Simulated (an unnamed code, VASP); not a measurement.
**Two plane-wave programs on HCO2**

```
H C O
1.0
     6.16404    0.00000    0.00000
     0.00000    7.62835    0.00000
     0.00000    0.00000    6.63432
H C O
8 8 16
Direct
  0.84334 0.30317 0.40450
  0.15666 0.80317 0.09550
  0.65666 0.69683 0.90450
  0.34334 0.19683 0.59550
  0.15666 0.69683 0.59550
  0.84334 0.19683 0.90450
  0.34334 0.30317 0.09550
  0.65666 0.80317 0.40450
  0.91649 0.05658 0.44246
  0.08351 0.55658 0.05754
  0.58351 0.94342 0.94246
  0.41649 0.44342 0.55754
  0.08351 0.94342 0.55754
  0.91649 0.44342 0.94246
  0.41649 0.05658 0.05754
  0.58351 0.55658 0.44246
  0.76924 0.99228 0.34246
  0.23076 0.49228 0.15754
  0.73076 0.00772 0.84246
  0.26924 0.50772 0.65754
  0.23076 0.00772 0.65754
  0.76924 0.50772 0.84246
  0.26924 0.99228 0.15754
  0.73076 0.49228 0.34246
  0.95507 0.22330 0.46909
  0.04493 0.72330 0.03091
  0.54493 0.77670 0.96909
  0.45507 0.27670 0.53091
  0.04493 0.77670 0.53091
  0.95507 0.27670 0.96909
  0.45507 0.22330 0.03091
  0.54493 0.72330 0.46909
```

Alike in both runs: functional PBE; dispersion D3(BJ); k mesh 4 × 4 × 4; occupations gaussian, width 0.1 eV; no spin polarisation.

The unnamed code relaxed the structure, and its values are those at the end. VASP's run is a single point on that final structure, the one shown.

|  | VASP | unnamed code |
| --- | --- | --- |
| version | VASP 6.6.1 | unnamed code |
| potentials or method | VASP PAW PBE potentials, release 64 (H, C, O) | scalar-relativistic, plane waves, PAW |
| plane-wave cutoff (eV) | 520 | 420 |
| valence electrons in the cell | 136 | 136 |

The unnamed code gave:

| Quantity | Value |
| --- | --- |
| gap on the k mesh at the Fermi level (eV) | 3.20 |
| least direct gap on the mesh (eV) | 3.20 |
| pressure (GPa) | 0.0 |
| rms of the force components (eV/Å) | 0.027 |

Question: What did VASP give for the same quantities?

Answer: gap on the k mesh at the Fermi level (eV): 3.20; least direct gap on the mesh (eV): 3.20; pressure (GPa): 0.8; rms of the force components (eV/Å): 0.165.

One of these differences is far larger than is usual between the two programs; its cause wasn't traced.

Noted on VASP's run: the standard files for N, O and F lose accuracy on very short bonds.

Time and hardware:

- unnamed code: 32 s of wall time on 8 threads of an AMD EPYC 9R45 (Zen 5), started by `dft run input.yaml --threads 8 --pin off --max-ram 16384MiB --backend cpu --events-out ev --progress --plain --runs-dir out`.

Each time is that of a single run on a host shared with other jobs, which can slow it. The unnamed code's time covers its whole relaxation, of 8 steps. The unnamed code was a development build. These times show the scale of the cost.
